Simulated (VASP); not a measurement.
# Cu (Fm-3m) in VASP: single point with PBEsol

Aim: the single point of Cu with PBEsol.

Program: VASP 6.6.1. These are calculated values, not measurements. Logs are shortened: lines on timing, memory, paths and dates and some standing lists are left out, and cuts for length are marked.

## 1. The cell of the first run

It takes space group Fm-3m (No. 225, cubic). Conventional cell: a = 3.564 Å, b = 3.564 Å, c = 3.564 Å, α = 90.00°, β = 90.00°, γ = 90.00°. Within 3.3 Å of Cu (site symmetry m-3m) lie 12 Cu at 2.52 Å.

## 2. Single point, PBEsol

The input, INCAR:

```
ALGO = Normal
EDIFF = 1E-6
ENCUT = 600
GGA = PS
GGA_COMPAT = F
ISIF = 2
ISMEAR = -1
LASPH = T
LCHARG = F
LREAL = F
LWAVE = F
NBANDS = 12
NELM = 120
PREC = Accurate
SIGMA = 0.15
```

The input, KPOINTS:

```
k-points
0
Gamma
  20 20 20
```

The input, POSCAR:

```
Cu
1.0
    0.0000000000      1.7820955838      1.7820955838
    1.7820955838      0.0000000000      1.7820955838
    1.7820955838      1.7820955838      0.0000000000
Cu
1
Direct
    0.0000000000      0.0000000000      0.0000000000
```

Potentials or basis: VASP PAW PBE potentials, release 64 (Cu).

Run with:

```
$ cat potpaw_PBE.64/Cu/POTCAR > POTCAR
$ mpirun -np 1 vasp_std > vasp.out
```

OUTCAR:

```text
EDIFF = 1E-6
   ENCUT = 600
   GGA = PS
   ISIF = 2
   ISMEAR = -1
   LASPH = T
   LREAL = F
   NELM = 120
   PREC = Accurate

 ion  position               nearest neighbor table
   1  0.000  0.000  0.000-

  LATTYP: Found a face centered cubic cell.
 ALAT       =     3.5641911676

  Lattice vectors:

 A1 = (   0.0000000000,   1.7820955838,   1.7820955838)
 A2 = (   1.7820955838,   0.0000000000,   1.7820955838)
 A3 = (   1.7820955838,   1.7820955838,   0.0000000000)

Analysis of symmetry for initial positions (statically):
=====================================================================
 Subroutine PRICEL returns:
 Original cell was already a primitive cell.

 Routine SETGRP: Setting up the symmetry group for a
 face centered cubic supercell.

 Subroutine GETGRP returns: Found 48 space group operations
 (whereof 48 operations were pure point group operations)
 out of a pool of 48 trial point group operations.

The static configuration has the point symmetry O_h .

Analysis of symmetry for dynamics (positions and initial velocities):
=====================================================================
 Subroutine PRICEL returns:
 Original cell was already a primitive cell.

 Routine SETGRP: Setting up the symmetry group for a
 face centered cubic supercell.

 Subroutine GETGRP returns: Found 48 space group operations
 (whereof 48 operations were pure point group operations)
 out of a pool of 48 trial point group operations.

The dynamic configuration has the point symmetry O_h .

 Subroutine INISYM returns: Found 48 space group operations
 (whereof 48 operations are pure point group operations),
 and found     1 'primitive' translations

----------------------------------------------------------------------------------------

                                     Primitive cell

  volume of cell :      11.3194

  direct lattice vectors                    reciprocal lattice vectors
     0.000000000  1.782095584  1.782095584    -0.280568565  0.280568565  0.280568565
     1.782095584  0.000000000  1.782095584     0.280568565 -0.280568565  0.280568565
     1.782095584  1.782095584  0.000000000     0.280568565  0.280568565 -0.280568565

  length of vectors
     2.520263744  2.520263744  2.520263744     0.485959009  0.485959009  0.485959009

  position of ions in fractional coordinates (direct lattice)
     0.000000000  0.000000000  0.000000000

  ion indices of the primitive-cell ions
   primitive index   ion index
[... 79 lines left out ...]
   ISIF   =      2    stress and relaxation
   ISYM   =      2    0-nonsym 1-usesym 2-fastsym
   POTIM  = 0.5000    time-step for ionic-motion
   TEBEG  =    0.0;   TEEND  =   0.0 temperature during run
   PSTRESS=    0.0 pullay stress
   NELECT =      11.0000    total number of electrons
   NUPDOWN=      -1.0000    fix difference up-down
   EMIN   =  10.00;   EMAX   =-10.00  energy-range for DOS
   EFERMI =   0.00;   METHOD = LEGACY
   ISMEAR =    -1;   SIGMA  =   0.15  broadening in eV -4-tet -1-fermi 0-gaus
   EFERMI_NEDOS =   21; number of points for ismear=-14 and -15
   IALGO  =     38    algorithm
   IMIX   =      4    mixing-type and parameters
     AMIX     =   0.40;   BMIX     =  1.00
     AMIX_MAG =   1.60;   BMIX_MAG =  1.00
  volume/ion in A,a.u.               =      11.32        76.39
  Fermi-wavevector in a.u.,A,eV,Ry     =   1.621554  3.064293 35.775665  2.629437
  Thomas-Fermi vector in A             =   2.715311
   LORBIT       =      0    0 simple, 1 ext, 2 COOP (PROOUT), +10 PAW based schemes
   GGA     = PS    functional components
   LHFCALC =     F    Hartree Fock is set to
   AEXX    =    0.0000 exact exchange contribution
   IVDW    =     0    specifies the selected vdW correction
   LEPSILON=     F    determine dielectric tensor
   LRPA    =     F    only Hartree local field effects (RPA)
 non-spin polarized calculation
  energy-cutoff  :      600.00
  volume of cell :       11.32
 maximum number of plane-waves:       388
   NGX =  9   NGY =  9   NGZ =  9

 number of electron      11.0000013 magnetization

 Free energy of the ion-electron system (eV)
  ---------------------------------------------------
  ext. energy  EPLUGINS =         0.00000000
  ---------------------------------------------------
  free energy    TOTEN  =        -4.31984141 eV

  energy without entropy =       -4.29846183  energy(sigma->0) =       -4.30915162

 E-fermi :   7.9426     XC(G=0): -13.1581

 val. band max:        7.9335720783   @ k =  -0.4500   0.1000   0.0000
 cond. band min:       7.9541762819   @ k =   0.4500   0.3500   0.0000
 fundamental gap:      0.0206042036
 Fermi energy:         7.9426123656

 k-point     1 :       0.0000    0.0000    0.0000
  band No.  band energies     occupation
      1      -1.7816      2.00000
      2       4.7725      2.00000
      3       4.7725      2.00000
      4       4.7725      2.00000
      5       5.6608      2.00000
      6       5.6608      2.00000
      7      30.8587      0.00000
      8      33.8048      0.00000
      9      33.8048      0.00000
     10      33.8048      0.00000
     11      36.3219      0.00000
     12      36.3219      0.00000
[... 331 lines left out ...]
 k-point    24 :      -0.3500    0.0500    0.0000
  band No.  band energies     occupation
      1       2.1270      2.00000
      2       4.8020      2.00000
      3       4.8452      2.00000
      4       4.9525      2.00000
      5       5.9945      2.00000
      6       6.2896      1.99997
      7      15.4441      0.00000
      8      28.1810      0.00000
      9      30.5650      0.00000
     10      31.7550      0.00000
     11      33.9732      0.00000
     12      35.7865      0.00000

 [... further k-points ...]

------------------------ aborting loop because EDIFF is reached ----------------------------------------

  FORCE on cell =-STRESS in cart. coord.  units (eV):
  Direction    XX          YY          ZZ          XY          YZ          ZX
  --------------------------------------------------------------------------------------
  -------------------------------------------------------------------------------------
  Total        0.0544964      0.0544964      0.0544964     -0.0000000     -0.0000000      0.0000000
  in kB        7.7135730      7.7135730      7.7135730     -0.0000000     -0.0000000      0.0000000
  external PRESSURE =       7.7135730 kB  Pullay stress =       0.0000000 kB

 VOLUME and BASIS-vectors are now :
 -----------------------------------------------------------------------------
  energy-cutoff  :      600.00
  volume of cell :       11.32
      direct lattice vectors                 reciprocal lattice vectors
     0.000000000  1.782095584  1.782095584    -0.280568565  0.280568565  0.280568565
     1.782095584  0.000000000  1.782095584     0.280568565 -0.280568565  0.280568565
     1.782095584  1.782095584  0.000000000     0.280568565  0.280568565 -0.280568565

 POSITION                                       TOTAL-FORCE (eV/Angst)
 -----------------------------------------------------------------------------------
      0.00000      0.00000      0.00000        -0.000000     -0.000000     -0.000000
 -----------------------------------------------------------------------------------
    total drift:                                0.000000      0.000000      0.000000

  FREE ENERGIE OF THE ION-ELECTRON SYSTEM (eV)
  ---------------------------------------------------
  free  energy   TOTEN  =        -4.3198414063 eV

  energy  without entropy=       -4.2984618320  energy(sigma->0) =       -4.30915162
```

Wall time 30 s (1 thread of Intel Xeon (Emerald Rapids), shared host); peak memory 0.16 GiB.

What came out:

- Free energy: -4.3198 eV
- Pressure: 0.8 GPa
- Band gap on the k mesh: zero (an odd number of electrons rules out a gap without spin polarisation)

Caveat: the PAW data sets were made with another functional, which shifts forces and pressure a little.

The gap in the log of VASP goes by the Fermi energy; the results here count the filled bands.